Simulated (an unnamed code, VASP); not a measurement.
## SnO: VASP beside the unnamed code

```
Sn O
1.0
     3.82017    0.00000    0.00000
     0.00000    3.82017    0.00000
     0.00000    0.00000   22.22607
Sn O
4 4
Direct
  0.50000 0.00000 0.20246
  0.00000 0.50000 0.30878
  0.25000 0.75000 0.50675
  0.75000 0.25000 0.61307
  0.00000 0.00000 0.25562
  0.50000 0.50000 0.25562
  0.75000 0.75000 0.55991
  0.25000 0.25000 0.55991
```

Alike in both runs: task single point; functional PBE; dispersion D3(BJ); k mesh 7 × 7 × 1; occupations gaussian, width 0.05 eV; no spin polarisation.

```csv
,VASP,unnamed code
version,VASP 6.6.1,unnamed code
potentials or method,"VASP PAW PBE potentials, release 64 (Sn_d, O)","scalar-relativistic, plane waves, PAW"
plane-wave cutoff (eV),520,420
valence electrons in the cell,80,80
```

|  | VASP | unnamed code | unnamed code less VASP |
| --- | --- | --- | --- |
| gap on the k mesh at the Fermi level (eV) | 2.58 | 2.63 | +0.044 |
| least direct gap on the mesh (eV) | 2.61 | 2.65 | +0.043 |
| rms of the force components (eV/Å) | 0.048 | 0.015 | -0.0328 |

Time and hardware:

- unnamed code: 54 s of wall time on 1 thread of an Arm Neoverse N1, started by `dft run input.yaml --threads 1 --pin off --max-ram 3072MiB --backend cpu --events-out ev --progress --plain --runs-dir out`.

Each time is that of a single run on a shared host, so it is rough. A time includes anything else that the run computed. The unnamed code was a development build. These times show the scale of the cost.
